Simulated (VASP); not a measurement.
Set up this calculation in VASP 6.6.1, as the native input.

```yaml
Task: single point
Functional: LDA
Potentials_or_basis: VASP PAW LDA potentials, release 64 (O, H, Na_pv)
Cutoff: 520 eV
k_mesh: 1 × 1 × 1
Occupations: fermi-dirac, width 0.02 eV
Spin: no spin polarisation
Dipole_correction: no
Further_INCAR_settings: ALGO = Normal; EDIFF = 1e-06; NBANDS = 47
```

The structure of NaH13O7 lies in POSCAR:

```
NaH13O7
1.0
    6.6282230000      0.0000000000      0.0000000000
    0.0000000000      6.6282230000      0.0000000000
    0.0000000000      0.0000000000      6.6282230000
O H Na
7 13 1
Direct
    0.7582726170      0.2389931660      0.6155646845
    0.4095969614      0.4042712504      0.7419937440
    0.0370234979      0.5357997159      1.0033760180
    0.1751600693      0.7115180041      0.5025328810
    0.5024272720      0.0781959207     -0.0249237239
    0.1531028754     -0.0545395048      0.1932493822
    0.2910131418      0.7911170158      0.8720738575
    0.6292787675      0.3208250537      0.6451502914
    0.7552250430      0.1411841454      0.7284456181
    0.4068662144      0.5496797558      0.8160860007
    0.4257249643      0.2984812068      0.8538336746
    0.1621701623      0.6258389315      0.9892093250
    0.0091427220      0.5093069440      1.1476831724
    0.3168269987      0.6594225934      0.5135614779
    0.1683407453      0.8059173628      0.3785328285
    0.4208669503      0.0971150186      0.0941730536
    0.4310054143     -0.0264625979     -0.0978995426
    0.1878934972     -0.1104217526      0.0518992798
    0.0153736529     -0.0089918520      0.1846950533
    0.2143711821      0.8031866158      0.7398212160
    0.0292536929      0.4219381273      0.6984224882
```

One way to write it, as run:

INCAR

```
  PREC = Accurate
  ENCUT = 520
  EDIFF = 1E-6
  ISMEAR = -1
  SIGMA = 0.02
  LREAL = False
  LASPH = True
  NELM = 120
  ALGO = Normal
  ISIF = 2
  LWAVE = False
  LCHARG = True
  GGA = CA
  LELF = True
  LVHAR = True
  NBANDS = 47
  GGA_COMPAT = False
```

KPOINTS

```
regular mesh
0
Gamma
  1 1 1
```

Potentials or basis: VASP PAW LDA potentials, release 64 (O, H, Na_pv).

Launch:

```bash
$ cat potpaw_LDA.64/O/POTCAR potpaw_LDA.64/H/POTCAR potpaw_LDA.64/Na_pv/POTCAR > POTCAR
$ mpirun -np 1 vasp_gam > vasp.out
```

It gave:

```json
{
  "Pressure": "-1.2 GPa",
  "Largest force": "3.161 eV/Å"
}
```

Caveat: the k points lie up to 0.95 Å⁻¹ apart, too coarse for converged energies, forces and pressures.

Wall time 21 s on 1 thread of Intel(R) Xeon(R) Processor (Emerald Rapids), with other jobs on the host, peak memory 0.25 GiB.
